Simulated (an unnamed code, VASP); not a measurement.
## CuAu in VASP and in the unnamed code

```xyz
2
Lattice="2.8659 0.0000 0.0000 0.0000 2.8659 0.0000 0.0000 0.0000 3.7573" Properties=species:S:1:pos:R:3 pbc="T T T"
Au    0.0000    0.0000    0.0000
Cu    1.4329    1.4329    1.8786
```

Alike in both runs: task single point; functional PBE0; k mesh 6 × 6 × 4; occupations fermi-dirac, width 0.05 eV; no spin polarisation.

```csv
,VASP,unnamed code
version,VASP 6.6.1,unnamed code
potentials or method,"VASP PAW PBE potentials, release 64 (Au, Cu)",unnamed-code PAW
plane-wave cutoff (eV),520,420
valence electrons in the cell,22,38
```

|  | VASP | unnamed code | unnamed code less VASP |
| --- | --- | --- | --- |
| gap on the k mesh at the Fermi level (eV) | none | none | - |
| pressure (GPa) | -4.8 | -4.8 | +0.01 |
| traceless stress, the component that is largest in VASP (GPa) | -2.35 | -2.39 | -0.044 |

A gap of «none» marks a metal or a gap that the smearing closes. VASP's potentials hold 22 valence electrons a cell and the unnamed code's 38, so a difference there can come from the potentials and not from the codes.

The k mesh is coarse, so the values compare programs but aren't converged. Neither program's run includes spin-orbit coupling.

Cost of the runs:

- unnamed code: 21 s of wall time on 1 NVIDIA H100 GPU, with 2 threads of an AMD EPYC 7R13 (Zen 3).

Each run was timed once on a host shared with other jobs, which can slow it. A run may also have computed things that aren't shown. The unnamed code was a development build.
